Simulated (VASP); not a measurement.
# Pb (Fd-3m) in VASP: a series of runs, part 2 of 3

VASP 6.6.1. Earlier steps stand in the parts before.

## Step 3: Relaxation of cell and atoms, HF

POSCAR reads:

```
Pb
1.0
    0.0000000000      3.4390000555      3.4390000555
    3.4390000555      0.0000000000      3.4390000555
    3.4390000555      3.4390000555      0.0000000000
Pb
2
Direct
    0.2500000000      0.2500000000      0.2500000000
    0.0000000000      0.0000000000      0.0000000000
```

INCAR.step1 reads:

```
SYSTEM = Pb
PREC     = Accurate       ! precision mode
ENCUT    = 600            ! plane-wave cutoff, eV
EDIFF    = 1E-5           ! SCF threshold, eV
ISMEAR   = -1             ! smearing method
SIGMA    = 0.05           ! smearing width, eV
LREAL    = .FALSE.        ! projectors in reciprocal space
LASPH    = .TRUE.         ! aspherical terms in the spheres
NELM     = 100            ! most SCF steps
ALGO     = Normal         ! electronic algorithm
LWAVE    = .TRUE.         ! write WAVECAR
LCHARG   = .FALSE.        ! write CHGCAR
GGA      = PE             ! functional
NBANDS   = 21             ! bands
```

INCAR.step2 reads:

```
SYSTEM = Pb
PREC     = Accurate       ! precision mode
ENCUT    = 600            ! plane-wave cutoff, eV
EDIFF    = 1E-6           ! SCF threshold, eV
ISMEAR   = -1             ! smearing method
SIGMA    = 0.05           ! smearing width, eV
LREAL    = .FALSE.        ! projectors in reciprocal space
LASPH    = .TRUE.         ! aspherical terms in the spheres
NELM     = 100            ! most SCF steps
ALGO     = Normal         ! electronic algorithm
ISIF     = 3              ! what is computed and relaxed
LWAVE    = .FALSE.        ! write WAVECAR
LCHARG   = .FALSE.        ! write CHGCAR
GGA      = PE             ! functional
LHFCALC  = .TRUE.         ! exact exchange
AEXX     = 1.0            ! exact-exchange fraction
ALDAC    = 0.0          
AGGAC    = 0.0          
PRECFOCK = Normal       
IBRION   = 2              ! ionic algorithm
NSW      = 60             ! ionic steps
EDIFFG   = -0.01          ! ionic threshold
ISTART   = 1
```

KPOINTS reads:

```
regular mesh
0
G
  4 4 4
  0 0 0
```

Potentials or basis: VASP PAW PBE potentials, release 64 (Pb_d).

Launch:

```
$ cat potpaw_PBE.64/Pb_d/POTCAR > POTCAR
$ cp INCAR.step1 INCAR
$ mpirun -np 1 vasp_std > vasp.out
$ cp INCAR.step2 INCAR
$ mpirun -np 1 vasp_std > vasp.out
```

OUTCAR:

```text
SYSTEM = Pb
   PREC = Accurate
   ENCUT = 600
   EDIFF = 1E-6
   ISMEAR = -1
   LREAL = .FALSE.
   LASPH = .TRUE.
   NELM = 100
   ISIF = 3
   GGA = PE
   LHFCALC = .TRUE.
   AEXX = 1.0
   PRECFOCK = Normal
   IBRION = 2
   NSW = 60
   EDIFFG = -0.01
   ISTART = 1

 ion  position               nearest neighbor table
   1  0.250  0.250  0.250-   2 2.98   2 2.98   2 2.98   2 2.98
   2  0.000  0.000  0.000-   1 2.98   1 2.98   1 2.98   1 2.98

  LATTYP: Found a face centered cubic cell.
 ALAT       =     6.8780001110

  Lattice vectors:

 A1 = (   0.0000000000,   3.4390000555,   3.4390000555)
 A2 = (   3.4390000555,   0.0000000000,   3.4390000555)
 A3 = (   3.4390000555,   3.4390000555,   0.0000000000)

Analysis of symmetry for initial positions (statically):
=====================================================================
 Subroutine PRICEL returns:
 Original cell was already a primitive cell.

 Routine SETGRP: Setting up the symmetry group for a
 face centered cubic supercell.

 Subroutine GETGRP returns: Found 48 space group operations
 (whereof 24 operations were pure point group operations)
 out of a pool of 48 trial point group operations.

The static configuration has the point symmetry T_d .
 The point group associated with its full space group is O_h .

Analysis of symmetry for dynamics (positions and initial velocities):
=====================================================================
 Subroutine PRICEL returns:
 Original cell was already a primitive cell.

 Routine SETGRP: Setting up the symmetry group for a
 face centered cubic supercell.

 Subroutine GETGRP returns: Found 48 space group operations
 (whereof 24 operations were pure point group operations)
 out of a pool of 48 trial point group operations.

The dynamic configuration has the point symmetry T_d .
 The point group associated with its full space group is O_h .

 Subroutine INISYM returns: Found 48 space group operations
 (whereof 24 operations are pure point group operations),
 and found     1 'primitive' translations

----------------------------------------------------------------------------------------

                                     Primitive cell

  volume of cell :      81.3442

  direct lattice vectors                    reciprocal lattice vectors
     0.000000000  3.439000056  3.439000056    -0.145391100  0.145391100  0.145391100
     3.439000056  0.000000000  3.439000056     0.145391100 -0.145391100  0.145391100
     3.439000056  3.439000056  0.000000000     0.145391100  0.145391100 -0.145391100

  length of vectors
     4.863480519  4.863480519  4.863480519     0.251824772  0.251824772  0.251824772

  position of ions in fractional coordinates (direct lattice)
     0.250000000  0.250000000  0.250000000
     0.000000000  0.000000000  0.000000000

  ion indices of the primitive-cell ions
   primitive index   ion index
                 1           1
                 2           2

----------------------------------------------------------------------------------------

 KPOINTS: regular mesh

Automatic generation of k-mesh.
 Grid dimensions read from file:
 generate k-points for:    4    4    4

 Generating k-lattice:

  Cartesian coordinates                     Fractional coordinates (reciprocal lattice)
    -0.036347775  0.036347775  0.036347775     0.250000000  0.000000000  0.000000000
     0.036347775 -0.036347775  0.036347775     0.000000000  0.250000000  0.000000000
     0.036347775  0.036347775 -0.036347775     0.000000000  0.000000000  0.250000000

  Length of vectors
     0.062956193  0.062956193  0.062956193

  Shift w.r.t. Gamma in fractional coordinates (k-lattice)
     0.000000000  0.000000000  0.000000000

 Subroutine IBZKPT returns following result:
 ===========================================

 Found      8 irreducible k-points:

 Following reciprocal coordinates:
            Coordinates               Weight
  0.000000  0.000000  0.000000      1.000000
  0.250000  0.000000  0.000000      8.000000
  0.500000  0.000000  0.000000      4.000000
  0.250000  0.250000  0.000000      6.000000
  0.500000  0.250000  0.000000     24.000000
 -0.250000  0.250000  0.000000     12.000000
  0.500000  0.500000  0.000000      3.000000
 -0.250000  0.500000  0.250000      6.000000
   k-points           NKPTS =      8   k-points in BZ     NKDIM =     64   number of bands    NBANDS=     18
   number of dos      NEDOS =    301   number of ions     NIONS =      2
   total plane-waves  NPLWV =  64000
   dimension x,y,z NGX =    40 NGY =   40 NGZ =   40
   dimension x,y,z NGXF=    80 NGYF=   80 NGZF=   80
   ions per type =               2
   NGX,Y,Z   is equivalent  to a cutoff of  13.67, 13.67, 13.67 a.u.
   NGXF,Y,Z  is equivalent  to a cutoff of  27.35, 27.35, 27.35 a.u.
 SYSTEM =  Pb
   PREC   = accura    normal or accurate (medium, high low for compatibility)
   ISTART =      1    job   : 0-new  1-cont  2-samecut
   ICHARG =      0    charge: 1-file 2-atom 10-const
   ISPIN  =      1    spin polarized calculation?
   LNONCOLLINEAR =      F non collinear calculations
   LSORBIT =      F    spin-orbit coupling
   LASPH  =      T    aspherical Exc in radial PAW
   ENCUT  =  600.0 eV  44.10 Ry    6.64 a.u.   9.71  9.71  9.71*2*pi/ulx,y,z
   NELM   =    100;   NELMIN=  2; NELMDL=  0     # of ELM steps
   EDIFF  = 0.1E-05   stopping-criterion for ELM
   LREAL  =      F    real-space projection
   EDIFFG = -.1E-01   stopping-criterion for IOM
   NSW    =     60    number of steps for IOM
   IBRION =      2    ionic relax: 0-MD 1-quasi-New 2-CG
   NFREE  =      1    steps in history (QN), initial steepest desc. (CG)
   ISIF   =      3    stress and relaxation
   ISYM   =      3    0-nonsym 1-usesym 2-fastsym
   POTIM  = 0.5000    time-step for ionic-motion
   TEBEG  =    0.0;   TEEND  =   0.0 temperature during run
   PSTRESS=    0.0 pullay stress
   NELECT =      28.0000    total number of electrons
   NUPDOWN=      -1.0000    fix difference up-down
   EMIN   =  10.00;   EMAX   =-10.00  energy-range for DOS
   EFERMI =   0.00;   METHOD = LEGACY
   ISMEAR =    -1;   SIGMA  =   0.05  broadening in eV -4-tet -1-fermi 0-gaus
   EFERMI_NEDOS =   21; number of points for ismear=-14 and -15
   IALGO  =     38    algorithm
   IMIX   =      1    mixing-type and parameters
     AMIX     =   0.40;   BMIX     =  1.00
     AMIX_MAG =   1.60;   BMIX_MAG =  1.00
  volume/ion in A,a.u.               =      40.67       274.47
  Fermi-wavevector in a.u.,A,eV,Ry     =   1.147322  2.168124 17.909999  1.316348
  Thomas-Fermi vector in A             =   2.284002
   LORBIT       =      0    0 simple, 1 ext, 2 COOP (PROOUT), +10 PAW based schemes
   GGA     = PE    functional components
   LHFCALC =     T    Hartree Fock is set to
   PRECFOCK=normal    Normal, Fast or Accurate (Low or Medium for compatibility)
   ENCUT4O =  -1.0   cutoff for four orbital integrals eV
   NKREDX  =     1    reduce k-point grid by
   NKREDY  =     1    reduce k-point grid by
   NKREDZ  =     1    reduce k-point grid by
   AEXX    =    1.0000 exact exchange contribution
   HFSCREEN=    0.0000 screening length (either q_TF or 0.3 A-1)
   HFSCREENC=   0.0000 screening length for correlation (either q_TF or 0.3 A-1)
   ENCUTFOCK=  -1.0 apply spherical cutoff to Coloumb kernel
   IVDW    =     0    specifies the selected vdW correction
   LEPSILON=     F    determine dielectric tensor
   LRPA    =     F    only Hartree local field effects (RPA)
 conjugate gradient relaxation of ions
 non-spin polarized calculation
  energy-cutoff  :      600.00
  volume of cell :       81.34
 maximum number of plane-waves:      2733
 NGX is ok and might be reduce to    40

--------------------------------------- Ionic step        1  -------------------------------------------

 number of electron      28.0000004 magnetization

 Free energy of the ion-electron system (eV)
  ---------------------------------------------------
  ext. energy  EPLUGINS =         0.00000000
  ---------------------------------------------------
  free energy    TOTEN  =       -13.01905665 eV

  energy without entropy =      -13.01472448  energy(sigma->0) =      -13.01689056

------------------------ aborting loop because EDIFF is reached ----------------------------------------

  FORCE on cell =-STRESS in cart. coord.  units (eV):
  Direction    XX          YY          ZZ          XY          YZ          ZX
  --------------------------------------------------------------------------------------
  -------------------------------------------------------------------------------------
  Total        0.7111587      0.7111587      0.7111587     -0.0000000      0.0000000     -0.0000000
  in kB       14.0071750     14.0071750     14.0071750     -0.0000000      0.0000000     -0.0000000
  external PRESSURE =      14.0071750 kB  Pullay stress =       0.0000000 kB
[... 93 lines left out ...]
  energy  without entropy=      -13.0284726105  energy(sigma->0) =      -13.03063870

--------------------------------------- Ionic step        4  -------------------------------------------

 number of electron      27.9999999 magnetization

 Free energy of the ion-electron system (eV)
  ---------------------------------------------------
  ext. energy  EPLUGINS =         0.00000000
  ---------------------------------------------------
  free energy    TOTEN  =       -13.03279261 eV

  energy without entropy =      -13.02846044  energy(sigma->0) =      -13.03062653

 E-fermi :   4.7176     XC(G=0):   0.0000

 val. band max:        2.6616938708   @ k =   0.2500   0.0000   0.0000
 cond. band min:       4.7176087006   @ k =   0.5000   0.0000   0.0000
 fundamental gap:      2.0559148298
 Fermi energy:         4.7176087000

 k-point     1 :       0.0000    0.0000    0.0000
  band No.  band energies     occupation
      1     -21.2553      2.00000
      2     -21.2553      2.00000
      3     -21.2553      2.00000
      4     -21.1807      2.00000
      5     -21.1807      2.00000
      6     -20.7193      2.00000
[... 10 lines left out ...]
     17      10.1120      0.00000
     18      10.1120      0.00000
[... 174 lines left out ...]
  FREE ENERGIE OF THE ION-ELECTRON SYSTEM (eV)
  ---------------------------------------------------
  free  energy   TOTEN  =       -13.0327926145 eV

  energy  without entropy=      -13.0284604443  energy(sigma->0) =      -13.03062653

 reached required accuracy - stopping structural energy minimisation
```

It took 1.5 h on 1 thread of AMD EPYC 9R45 (Zen 5), shared host; peak memory 0.26 GiB.

Results:

* Free energy: -13.0328 eV
* Relaxed volume: 42.25 Å³/atom
* Relaxed cell: a = 4.925 Å, b = 4.925 Å, c = 4.925 Å, α = 60.00°, β = 60.00°, γ = 60.00°
* Space group after relaxing (to 0.1 Å): Fd-3m (No. 227)
* Energy gained by relaxing: 6.9 meV/atom
* Ionic steps: 4
* Pressure after relaxing: 0.0 GPa
* Band gap on the k mesh: zero (bands 14 and 15 overlap by 0.98 eV)

Step by step:
| step | energy change (eV) | largest force (eV/Å) | pressure (GPa) | volume (Å³) |
| --- | --- | --- | --- | --- |
| 1 | 0.0000 | 0.0000 | 1.40 | 81.34 |
| 2 | -0.0126 | 0.0000 | -0.30 | 85.60 |
| 3 | -0.0137 | 0.0000 | -0.07 | 84.65 |
| 4 | -0.0137 | 0.0000 | 0.03 | 84.49 |

Final structure:
```cif
data_structure
_symmetry_space_group_name_H-M 'P 1'
_symmetry_Int_Tables_number 1
_cell_length_a 4.9254
_cell_length_b 4.9254
_cell_length_c 4.9254
_cell_angle_alpha 60.000
_cell_angle_beta 60.000
_cell_angle_gamma 60.000
_cell_volume 84.49
loop_
_atom_site_label
_atom_site_type_symbol
_atom_site_fract_x
_atom_site_fract_y
_atom_site_fract_z
_atom_site_occupancy
Pb1 Pb 0.25000 0.25000 0.25000 1
Pb2 Pb 0.00000 0.00000 0.00000 1
```

Caveat: the k points lie up to 0.39 Å⁻¹ apart in the final cell, too coarse for converged energies and pressures of a metal; the PAW data sets were made with another functional, which shifts forces and pressure a little; spin-orbit coupling is left out, which moves the levels of the heavy elements.

## Step 4: Single point, HF

POSCAR is that of step 3.

INCAR.step1 reads:

```
ALGO = Normal
EDIFF = 1E-5
ENCUT = 520
GGA = PE
ISIF = 2
ISMEAR = -1
LASPH = True
LCHARG = False
LREAL = False
LWAVE = True
NBANDS = 21
NELM = 80
PREC = Accurate
SIGMA = 0.05
```

INCAR.step2 reads:

```
AEXX = 1.0
AGGAC = 0.0
ALDAC = 0.0
ALGO = Normal
EDIFF = 1E-7
ENCUT = 520
GGA = PE
ISIF = 2
ISMEAR = -1
ISTART = 1
LASPH = True
LCHARG = False
LHFCALC = True
LREAL = False
LWAVE = False
NBANDS = 21
NELM = 80
PREC = Accurate
PRECFOCK = Normal
SIGMA = 0.05
```

KPOINTS reads:

```
k-points
0
Gamma
  4 4 4
```

Potentials or basis: VASP PAW PBE potentials, release 64 (Pb_d).

Launch:

```
$ cat potpaw_PBE.64/Pb_d/POTCAR > POTCAR
$ cp INCAR.step1 INCAR
$ mpirun -np 1 vasp_std > vasp.out
$ cp INCAR.step2 INCAR
$ mpirun -np 1 vasp_std > vasp.out
```

OUTCAR:

```text
AEXX = 1.0
   EDIFF = 1E-7
   ENCUT = 520
   GGA = PE
   ISIF = 2
   ISMEAR = -1
   ISTART = 1
   LASPH = True
   LHFCALC = True
   LREAL = False
   NELM = 80
   PREC = Accurate
   PRECFOCK = Normal

 ion  position               nearest neighbor table
   1  0.250  0.250  0.250-   2 2.98   2 2.98   2 2.98   2 2.98
   2  0.000  0.000  0.000-   1 2.98   1 2.98   1 2.98   1 2.98

  LATTYP: Found a face centered cubic cell.
 ALAT       =     6.8780001110

  Lattice vectors:

[... 369 lines left out ...]
------------------------ aborting loop because EDIFF is reached ----------------------------------------

  FORCE on cell =-STRESS in cart. coord.  units (eV):
  Direction    XX          YY          ZZ          XY          YZ          ZX
  --------------------------------------------------------------------------------------
  -------------------------------------------------------------------------------------
  Total        0.6808212      0.6808212      0.6808212      0.0000000     -0.0000000      0.0000000
  in kB       13.4096406     13.4096406     13.4096406      0.0000000     -0.0000000      0.0000000
  external PRESSURE =      13.4096406 kB  Pullay stress =       0.0000000 kB

 VOLUME and BASIS-vectors are now :
 -----------------------------------------------------------------------------
  energy-cutoff  :      520.00
  volume of cell :       81.34
      direct lattice vectors                 reciprocal lattice vectors
     0.000000000  3.439000056  3.439000056    -0.145391100  0.145391100  0.145391100
     3.439000056  0.000000000  3.439000056     0.145391100 -0.145391100  0.145391100
     3.439000056  3.439000056  0.000000000     0.145391100  0.145391100 -0.145391100

 POSITION                                       TOTAL-FORCE (eV/Angst)
 -----------------------------------------------------------------------------------
      1.71950      1.71950      1.71950        -0.000000     -0.000000     -0.000000
      0.00000      0.00000      0.00000         0.000000      0.000000      0.000000
 -----------------------------------------------------------------------------------
    total drift:                               -0.000000      0.000001     -0.000000

  FREE ENERGIE OF THE ION-ELECTRON SYSTEM (eV)
  ---------------------------------------------------
  free  energy   TOTEN  =       -13.0197482373 eV

  energy  without entropy=      -13.0154160663  energy(sigma->0) =      -13.01758215
```

Run time: 41 min. Hardware: 1 thread of Intel Xeon Platinum 8488C (Sapphire Rapids), shared host; peak memory 0.22 GiB.

What came out:

| Property | Result |
| --- | --- |
| Free energy | -13.0197 eV |
| Pressure | 1.3 GPa |
| Band gap on the k mesh | zero (bands 14 and 15 overlap by 0.91 eV) |

Caveat: the k points lie up to 0.40 Å⁻¹ apart, too coarse for converged energies and pressures of a metal; the PAW data sets were made with another functional, which shifts forces and pressure a little; spin-orbit coupling is left out, which moves the levels of the heavy elements.

[end of part 2 of 3]

The gap in the log of VASP goes by the Fermi energy; the results here count the filled bands.